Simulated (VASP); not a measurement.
# SiO2 (I-42d) in VASP: notebook, part 2 of 2

VASP 6.6.1. Earlier steps stand in the parts before.

### Step 3. Single point, PBE

Input file INCAR:

```
PREC     = Accurate       # precision mode
ENCUT    = 520            # plane-wave cutoff, eV
EDIFF    = 1E-6           # SCF threshold, eV
ISMEAR   = 0              # smearing method
SIGMA    = 0.05           # smearing width, eV
LREAL    = False          # projectors in reciprocal space
LASPH    = True           # aspherical terms in the spheres
NELM     = 60             # most SCF steps
ALGO     = Normal         # electronic algorithm
ISIF     = 2              # what is computed and relaxed
LWAVE    = False          # write WAVECAR
LCHARG   = False          # write CHGCAR
GGA      = PE             # functional
NBANDS   = 25             # bands
```

Input file KPOINTS:

```
regular mesh
0
Gamma
  8 8 8
```

Input file POSCAR:

```
SiO2
1.0
   -2.3651710712      2.3651710712      4.1662193104
    2.3651710712     -2.3651710712      4.1662193104
    2.3651710712      2.3651710712     -4.1662193104
Si O
2 4
Direct
    0.0000000000      0.0000000000      0.0000000000
    0.7500000000      0.2500000000      0.5000000000
    0.9670112748      0.6250000000      0.8420112748
    0.3750000000      0.2170112748      0.3420112748
    0.7829887252      0.1250000000      0.1579887252
    0.8750000000      0.0329887252      0.6579887252
```

Potentials or basis: VASP PAW PBE potentials, release 64 (Si, O).

Run with:

```bash
$ cat potpaw_PBE.64/Si/POTCAR potpaw_PBE.64/O/POTCAR > POTCAR
$ mpirun -np 1 vasp_std > vasp.out
```

Run time: 1.9 min. Hardware: 1 thread of Intel Xeon Platinum 8488C (Sapphire Rapids), shared host; peak memory 0.29 GiB.

The run converged. Its results:

```yaml
Free_energy: -47.0596 eV
Pressure: -2.2 GPa
Largest_force: 0.162 eV/Å
Band_gap_on_the_k_mesh: 5.16 eV
```

Forces on the atoms (eV/Å):
```
Si   0.000  0.000  0.000
Si   0.000  0.000  0.000
O    0.000  0.162  0.000
O    0.162  0.000  0.000
O    0.000 -0.162  0.000
O   -0.162  0.000  0.000
```

Stress tensor (GPa, compression positive):
```
  2.40   0.00   0.00
  0.00   2.40   0.00
  0.00   0.00 -11.32
```

Levels at points of the mesh, in eV from the valence-band top:
```tsv
k point	band 13	band 14	band 15	band 16	band 17	band 18	band 19	band 20
(0.00, 0.00, 0.00)	-1.82	-1.00	0.00	0.00	5.16	8.31	9.33	9.33
(0.50, 0.00, 0.00)	-1.57	-0.94	-0.78	-0.09	7.24	8.27	9.31	9.49
(0.50, 0.50, 0.00)	-1.11	-1.11	-0.62	-0.62	8.33	8.33	9.27	9.27
(0.50, 0.50, 0.50)	-1.59	-1.59	-0.13	-0.13	8.06	8.06	9.77	9.77
```

Caveat: the stress differs along the axes, from -11 to 2 GPa. A k mesh can miss the band edges.

### Step 4. Single point, PBE

Input file INCAR:

```
SYSTEM = SiO2
  PREC = Accurate
  ENCUT = 520
  EDIFF = 1E-7
  ISMEAR = 0
  SIGMA = 0.05
  LREAL = .False.
  LASPH = .True.
  NELM = 100
  ALGO = Normal
  ISIF = 2
  LWAVE = .False.
  LCHARG = .True.
  GGA = PE
  LELF = .True.
  LVHAR = .True.
  NBANDS = 25
```

Input file KPOINTS:

```
regular mesh
0
Gamma
  8 8 8
  0 0 0
```

Edit POSCAR of step 3 so:

```diff
@@ -2,5 +2,5 @@
 1.0
-   -2.3651710712      2.3651710712      4.1662193104
-    2.3651710712     -2.3651710712      4.1662193104
-    2.3651710712      2.3651710712     -4.1662193104
+   -2.5842054100      2.5842054100      3.4899015985
+    2.5842054100     -2.5842054100      3.4899015985
+    2.5842054100      2.5842054100     -3.4899015985
 Si O
```

Run with:

```bash
$ cat potpaw_PBE.64/Si/POTCAR potpaw_PBE.64/O/POTCAR > POTCAR
$ mpirun -np 1 vasp_std > vasp.out
```

Run time: 2 min. Hardware: 1 thread of Intel Xeon Platinum 8488C (Sapphire Rapids), shared host; peak memory 0.29 GiB.

It converged, with:

```
Free energy            : -47.4252 eV
Pressure               : -0.5 GPa
Largest force          : 0.101 eV/Å
Band gap on the k mesh : 5.70 eV
```

Forces on the atoms (eV/Å):
```
Si   0.000  0.000  0.000
Si   0.000  0.000  0.000
O    0.000 -0.101  0.000
O   -0.101  0.000  0.000
O    0.000  0.101  0.000
O    0.101  0.000  0.000
```

Stress tensor (GPa, compression positive):
```
-1.85  0.00  0.00
 0.00 -1.85  0.00
 0.00  0.00  2.16
```

Levels at points of the mesh, in eV from the valence-band top:
```tsv
k point	band 12	band 13	band 14	band 15	band 16	band 17	band 18	band 19	band 20	band 21
(0.00, 0.00, 0.00)	-1.60	-1.47	-0.56	0.00	0.00	5.70	8.53	10.26	10.37	10.37
(0.50, 0.00, 0.00)	-1.56	-1.50	-0.80	-0.44	-0.13	7.84	8.89	9.55	9.99	10.27
(0.50, 0.50, 0.00)	-2.04	-0.95	-0.95	-0.28	-0.28	8.82	8.82	10.07	10.07	10.58
(0.50, 0.50, 0.50)	-1.96	-1.39	-1.39	-0.45	-0.45	8.78	8.78	10.21	10.21	10.92
```

 A k mesh can miss the band edges.

### Step 5. Single point, PBE

Input file INCAR:

```
SYSTEM = SiO2
PREC     = Accurate       ! precision mode
ENCUT    = 520            ! plane-wave cutoff, eV
EDIFF    = 1E-6           ! SCF threshold, eV
ISMEAR   = 0              ! smearing method
SIGMA    = 0.05           ! smearing width, eV
LREAL    = .False.        ! projectors in reciprocal space
LASPH    = .True.         ! aspherical terms in the spheres
NELM     = 100            ! most SCF steps
ALGO     = Normal         ! electronic algorithm
ISIF     = 2              ! what is computed and relaxed
LWAVE    = .False.        ! write WAVECAR
LCHARG   = .False.        ! write CHGCAR
GGA      = PE             ! functional
NBANDS   = 25             ! bands
```

Input file KPOINTS:

```
Automatic mesh
0
Gamma
  8 8 8
  0 0 0
```

Edit POSCAR of step 4 so:

```diff
@@ -2,5 +2,5 @@
 1.0
-   -2.5842054100      2.5842054100      3.4899015985
-    2.5842054100     -2.5842054100      3.4899015985
-    2.5842054100      2.5842054100     -3.4899015985
+   -2.4347745043      2.4347745043      3.9314228146
+    2.4347745043     -2.4347745043      3.9314228146
+    2.4347745043      2.4347745043     -3.9314228146
 Si O
```

Run with:

```bash
$ cat potpaw_PBE.64/Si/POTCAR potpaw_PBE.64/O/POTCAR > POTCAR
$ mpirun -np 1 vasp_std > vasp.out
```

It took 1.8 min on 1 thread of Intel Xeon Platinum 8488C (Sapphire Rapids), shared host; peak memory 0.28 GiB.

It converged, with:

| Property | Result |
| --- | --- |
| Free energy | -47.3866 eV |
| Pressure | -0.5 GPa |
| Largest force | 0.083 eV/Å |
| Band gap on the k mesh | 5.56 eV |

Forces on the atoms (eV/Å):
```
Si   0.000  0.000  0.000
Si   0.000  0.000  0.000
O    0.000  0.083  0.000
O    0.083  0.000  0.000
O    0.000 -0.083  0.000
O   -0.083  0.000  0.000
```

Stress tensor (GPa, compression positive):
```
 1.52  0.00  0.00
 0.00  1.52  0.00
 0.00  0.00 -4.53
```

Levels at points of the mesh, in eV from the valence-band top:
| k point | band 12 | band 13 | band 14 | band 15 | band 16 | band 17 | band 18 | band 19 | band 20 | band 21 |
| --- | --- | --- | --- | --- | --- | --- | --- | --- | --- | --- |
| (0.00, 0.00, 0.00) | -1.67 | -1.67 | -0.80 | 0.00 | 0.00 | 5.56 | 8.62 | 9.89 | 9.89 | 9.97 |
| (0.50, 0.00, 0.00) | -1.71 | -1.50 | -0.84 | -0.64 | -0.11 | 7.73 | 8.61 | 9.50 | 9.84 | 10.74 |
| (0.50, 0.50, 0.00) | -2.12 | -1.03 | -1.03 | -0.48 | -0.48 | 8.74 | 8.74 | 9.73 | 9.73 | 10.88 |
| (0.50, 0.50, 0.50) | -2.22 | -1.49 | -1.49 | -0.22 | -0.22 | 8.47 | 8.47 | 10.04 | 10.04 | 11.39 |

Caveat: the stress differs along the axes, from -5 to 2 GPa. A k mesh can miss the band edges.

### Step 6. Single point, PBE

Input file INCAR:

```
  PREC = Accurate
  ENCUT = 520
  EDIFF = 1E-7
  ISMEAR = 0
  SIGMA = 0.05
  LREAL = False
  LASPH = True
  NELM = 60
  ALGO = Normal
  ISIF = 2
  LWAVE = False
  LCHARG = False
  GGA = PE
  NBANDS = 25
```

Input file KPOINTS:

```
Automatic mesh
0
Gamma
  8 8 8
```

Edit POSCAR of step 5 so:

```diff
@@ -2,5 +2,5 @@
 1.0
-   -2.4347745043      2.4347745043      3.9314228146
-    2.4347745043     -2.4347745043      3.9314228146
-    2.4347745043      2.4347745043     -3.9314228146
+   -2.5478033018      2.5478033018      3.5903389634
+    2.5478033018     -2.5478033018      3.5903389634
+    2.5478033018      2.5478033018     -3.5903389634
 Si O
```

Potentials or basis: VASP PAW PBE potentials, release 64 (Si, O).

Run with:

```bash
$ cat potpaw_PBE.64/Si/POTCAR potpaw_PBE.64/O/POTCAR > POTCAR
$ mpirun -np 1 vasp_std > vasp.out
```

It took 2 min on 1 thread of Intel Xeon Platinum 8488C (Sapphire Rapids), shared host; peak memory 0.28 GiB.

The run converged. Its results:

- Free energy: -47.4756 eV
- Pressure: -0.1 GPa
- Largest force: 0.048 eV/Å
- Band gap on the k mesh: 5.73 eV

Forces in eV/Å, atoms in the order of the input:
```
Si   0.000  0.000  0.000
Si   0.000  0.000  0.000
O    0.000 -0.048  0.000
O   -0.048  0.000  0.000
O    0.000  0.048  0.000
O    0.048  0.000  0.000
```

Stress tensor (GPa, compression positive):
```
-0.76  0.00  0.00
 0.00 -0.76  0.00
 0.00  0.00  1.31
```

Levels at points of the mesh, in eV from the valence-band top:
```
           k point  band 13  band 14  band 15  band 16  band 17  band 18  band 19  band 20
(0.00, 0.00, 0.00)    -1.51    -0.60     0.00     0.00     5.73     8.66    10.26    10.35
(0.50, 0.00, 0.00)    -1.49    -0.79    -0.47    -0.13     7.91     8.87     9.58    10.02
(0.50, 0.50, 0.00)    -0.96    -0.96    -0.31    -0.31     8.88     8.88    10.06    10.06
(0.50, 0.50, 0.50)    -1.41    -1.41    -0.40    -0.40     8.77     8.77    10.21    10.21
```

### Step 7. The runs side by side

```tsv
cell	gap on the mesh (eV)	pressure (GPa)	largest force (eV/Å)
a = 5.004 Å, angles 116.0, 116.0, 97.2°, 6 atoms	5.53	-2.0	0.22
a = 5.343 Å, angles 127.4, 127.4, 77.5°, 6 atoms	5.16	-2.2	0.16
a = 5.053 Å, angles 118.5, 118.5, 92.6°, 6 atoms	5.70	-0.5	0.10
a = 5.226 Å, angles 124.5, 124.5, 82.4°, 6 atoms	5.56	-0.5	0.08
a = 5.087 Å, angles 119.9, 119.9, 90.2°, 6 atoms	5.73	-0.1	0.05
```

Alike in all rows: task single point; level PBE; potentials or basis VASP PAW PBE potentials, release 64 (Si, O); no spin polarisation; k mesh 8 × 8 × 8; cutoff (eV) 520; smearing gaussian 0.05 eV.

Caveats: the stress differs along the axes, from -4 to 3 GPa (at least some runs); the stress differs along the axes, from -11 to 2 GPa (at least some runs); the stress differs along the axes, from -5 to 2 GPa (at least some runs).

Total energies depend on the potentials used, so only differences within one code and one set of settings carry meaning.
